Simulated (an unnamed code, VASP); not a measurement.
# GaP4 in VASP and in the unnamed code

File INCAR:

```
SYSTEM = GaP4
PREC = Accurate
ENCUT = 600
EDIFF = 1E-6
ISMEAR = 0
SIGMA = 0.1
LREAL = .FALSE.
LASPH = .TRUE.
NELM = 100
ALGO = Normal
ISIF = 3
LWAVE = .FALSE.
LCHARG = .FALSE.
GGA = PE
IBRION = 2
NSW = 100
EDIFFG = -0.01
```

Contents of KPOINTS:

```
Automatic mesh
0
G
  8 8 8
  0 0 0
```

The input POSCAR:

```
GaP4
1.0
    0.0000000000      4.9489439707      4.9489439707
    4.9489439707      0.0000000000      4.9489439707
    4.9489439707      4.9489439707      0.0000000000
Ga P
1 4
Direct
    0.5000000000      0.5000000000      0.5000000000
    0.6697843082      0.9906470755      0.6697843082
    0.6697843082      0.6697843082      0.6697843082
    0.9906470755      0.6697843082      0.6697843082
    0.6697843082      0.6697843082      0.9906470755
```

Input for the unnamed code:

```yaml
crystal:
  lattice:
    - [0.0, 4.9489439707, 4.9489439707]
    - [4.9489439707, 0.0, 4.9489439707]
    - [4.9489439707, 4.9489439707, 0.0]
  atoms:
    - { symbol: Ga, position: [0.5, 0.5, 0.5] }
    - { symbol: P, position: [0.6697843082, 0.9906470755, 0.6697843082] }
    - { symbol: P, position: [0.6697843082, 0.6697843082, 0.6697843082] }
    - { symbol: P, position: [0.9906470755, 0.6697843082, 0.6697843082] }
    - { symbol: P, position: [0.6697843082, 0.6697843082, 0.9906470755] }
basis:
  ecutwfc: 420
kpoints:
  mp_grid: { grid: [8, 8, 8] }
hamiltonian:
  xc: pbe
scf:
  occupations: { method: gaussian, width: 0.1 }
output:
  forces: true
  stress: true
  eigenvalues: true
  write_density: true
  write_potential: true
  elf: true
  volumetric_format: npy
relax:
  adjacent_minimum: "off"
  f_tol: 0.01
  max_steps: 80
  cell: { stress_tol: 0.05 }
```

Alike in both runs: task relaxation of cell and atoms; functional PBE; k mesh 8 × 8 × 8; occupations gaussian, width 0.1 eV; no spin polarisation.

```csv
,VASP,unnamed code
version,VASP 6.6.1,unnamed code
potentials or method,"VASP PAW PBE potentials, release 64 (Ga_d, P)","scalar-relativistic, plane waves, PAW"
plane-wave cutoff (eV),600,420
valence electrons in the cell,33,33
```

```tsv
	VASP	unnamed code	unnamed code less VASP
gap on the k mesh at the Fermi level, each at its own relaxed structure (eV)	none	none	-
relaxed volume (Å³/atom)	48.73	48.55	-0.182
relaxed length of the cell vector where the two differ most in proportion (Å)	7.011	7.002	-0.0087
```

A gap of «none» marks a metal or a gap that the smearing closes. The unnamed code's warnings: xc potential rough in thin density.

Run times:

- unnamed code: 14 s of wall time on 1 thread of an AMD EPYC 9R45 (Zen 5), started by `dft run input.yaml --threads 1 --pin off --max-ram 2560MiB --backend cpu --events-out ev --progress --plain --runs-dir out`.

Each run was timed once on a host shared with other jobs, which can slow it. The unnamed code's time covers its whole relaxation, of 3 steps. The unnamed code was a development build.
